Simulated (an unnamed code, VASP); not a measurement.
One calculation of La2AsN, two programs

```
CELL_PARAMETERS angstrom
4.07538 0.00000 0.00000
0.00000 4.07538 0.00000
0.00000 0.00000 5.78044
ATOMIC_POSITIONS crystal
N 0.00000 0.00000 0.00000
La 0.00000 0.00000 0.50000
La 0.50000 0.50000 0.00000
As 0.50000 0.50000 0.50000
```

Alike in both runs: task single point; functional r2SCAN; k mesh 6 × 6 × 4; occupations fermi-dirac, width 0.02 eV; no spin polarisation.

```csv
,VASP,unnamed code
version,VASP 6.6.1,unnamed code
potentials or method,"VASP PAW PBE potentials, release 64 (N, La, As)","plane waves, PAW"
plane-wave cutoff (eV),660,500
valence electrons in the cell,32,42
```

```tsv
	VASP	unnamed code	unnamed code less VASP
pressure (GPa)	2.6	2.8	+0.17
```

VASP's potentials were made for PBE, not for r2SCAN. The functional is the same, so the differences come from potentials, cutoffs and numerics. VASP's potentials hold 32 valence electrons a cell and the unnamed code's 42, so a difference there can come from the potentials and not from the codes.

Spin-orbit coupling is off throughout.

How long it took:

- unnamed code: 6.6 s of wall time on 2 threads of an Arm Neoverse V2, started by `dft run input.yaml --threads 2 --pin off --max-ram 2764MiB --backend cpu --events-out ev --progress --plain --runs-dir out`.

Each time is that of a single run on a shared host, so it is rough. A time includes anything else that the run computed. The unnamed code was a development build.
